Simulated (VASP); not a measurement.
Input of a VASP 6.6.1 run:

The input INCAR:

```
SYSTEM = Al12H
  PREC = Accurate
  ENCUT = 520
  EDIFF = 1E-7
  ISMEAR = 0
  SIGMA = 0.1
  LREAL = .FALSE.
  LASPH = .TRUE.
  NELM = 80
  ALGO = Fast
  ISIF = 2
  LWAVE = .FALSE.
  LCHARG = .FALSE.
  LDIPOL = .TRUE.
  IDIPOL = 3
  DIPOL = 0.5 0.5 0.308
  GGA = PE
  IVDW = 12
  NBANDS = 30
```

The input KPOINTS:

```
Automatic mesh
0
G
  6 6 1
  0 0 0
```

POSCAR

```
Al12H
1.0
    5.6314608543      0.0000000000      0.0000000000
   -2.8157304272      4.8769881603      0.0000000000
    0.0000000000      0.0000000000     21.6684292099
Al H
12 1
Direct
    0.3333333333      0.1666666667      0.1846003677
    0.3333333333      0.6666666667      0.1846003677
    0.8333333333      0.1666666667      0.1846003677
    0.8333333333      0.6666666667      0.1846003677
    0.1666666667      0.3333333333      0.2900502825
    0.1666666667      0.8333333333      0.2900502825
    0.6666666667      0.3333333333      0.2900502825
    0.6666666667      0.8333333333      0.2900502825
    0.0000000000      0.0000000000      0.3954337957
    0.0000000000      0.5000000000      0.3954337957
    0.5000000000      0.0000000000      0.3954337957
    0.5000000000      0.5000000000      0.3954337957
    0.0833333333      0.3333333333      0.5246540531
```

Potentials or basis: VASP PAW PBE potentials, release 64 (Al, H).

Command:

```console
$ cat potpaw_PBE.64/Al/POTCAR potpaw_PBE.64/H/POTCAR > POTCAR
$ mpirun -np 1 vasp_std > vasp.out
```

Task: What does it give for the band gap on the k mesh?

Result: Zero (an odd number of electrons rules out a gap without spin polarisation).

Task: What does it give for the largest force?

Result: 1.066 eV/Å.

Task: What does it give for the dispersion energy per atom?

Result: -0.224 eV.

Forces in eV/Å, atoms in the order of the input:
```
Al   0.094 -0.040 -0.081
Al   0.027  0.102 -0.083
Al  -0.085 -0.064 -0.060
Al  -0.036 -0.001 -0.127
Al   0.028 -0.012  0.121
Al  -0.027  0.022 -0.074
Al  -0.038  0.034 -0.055
Al   0.053 -0.041 -0.066
Al  -0.011  0.103  0.413
Al   0.141 -0.099  0.763
Al  -0.026 -0.009  0.072
Al  -0.054 -0.025  0.241
H   -0.066  0.031 -1.063
```

Timing: the PBE+D3(BJ) single point behind this (13 atoms in its input) took 20 min of wall time on one MPI rank of virtual AMD Turin. The host was shared with other jobs.
